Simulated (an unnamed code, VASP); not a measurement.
# One calculation of Ag3Au, two programs

```
Ag Au
1.0
     4.09786    0.00000    0.00000
     0.00000    4.09786    0.00000
     0.00000    0.00000    4.09786
Ag Au
3 1
Direct
  0.50000 0.00000 0.50000
  0.00000 0.50000 0.50000
  0.50000 0.50000 0.00000
  0.00000 0.00000 0.00000
```

Alike in both runs: functional BLYP; dispersion D3(BJ); k mesh 5 × 5 × 5; no spin polarisation.

The unnamed code relaxed the structure, and its values are those at the end. VASP's run is a single point on that final structure, the one shown.

```csv
,VASP,unnamed code
version,VASP 6.6.1,unnamed code
potentials or method,"VASP PAW PBE potentials, release 64 (Ag, Au), cutoff 500 eV","plane waves, PAW"
occupations,"methfessel-paxton of order 1, width 0.1 eV",cold
valence electrons in the cell,44,76
```

The unnamed code gave:

| Item | Value |
| --- | --- |
| pressure (GPa) | 0.0 |

Question: Estimate VASP's values.

Answer: Pressure (GPa): 0.3.

VASP's potentials were made for PBE, not for BLYP. VASP's potentials hold 44 valence electrons a cell and the unnamed code's 76, so a difference there can come from the potentials and not from the codes.

Spin-orbit coupling is off throughout.
